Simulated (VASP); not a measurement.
Runs of VASP 6.6.1 on Fe. The structure is that of space group Fd-3m (No. 227), or close to it. The cells are those of the table. This isn't the form of Fe at room conditions, which is bcc.

```tsv
cell	gap on the mesh (eV)	pressure (GPa)
a = 3.514 Å, angles 60.0°, 2 atoms	none	(a)
a = 3.423 Å, angles 60.0°, 2 atoms	none	1.7
a = 3.491 Å, angles 60.0°, 2 atoms	none	-6.6
a = 3.446 Å, angles 60.0°, 2 atoms	none	-1.4
a = 3.469 Å, angles 60.0°, 2 atoms	none	(b)
```

Alike in all rows: task single point; level PBE; potentials or basis VASP PAW PBE potentials, release 64 (Fe); no spin polarisation; k mesh 38 × 38 × 38; cutoff (eV) 520; smearing fermi-dirac 0.0612256 eV.

Task: Estimate the missing entries.

Result: (a) -8.9; (b) -4.2.

Caveats: the run has no spin polarisation; the cell stands under tension (at least some runs).

A gap of «none» marks levels without a gap at the run's occupations.

Timing: 5 timed runs behind this (PBE single point; inputs of 2 atoms) took 4.4 to 16 min of wall time each (median 5.1 min), on one MPI rank of various Intel Xeon processors. Launch command: `mpirun -np 1 vasp_std > vasp.out`. The hosts were shared with other jobs, which can slow a run.
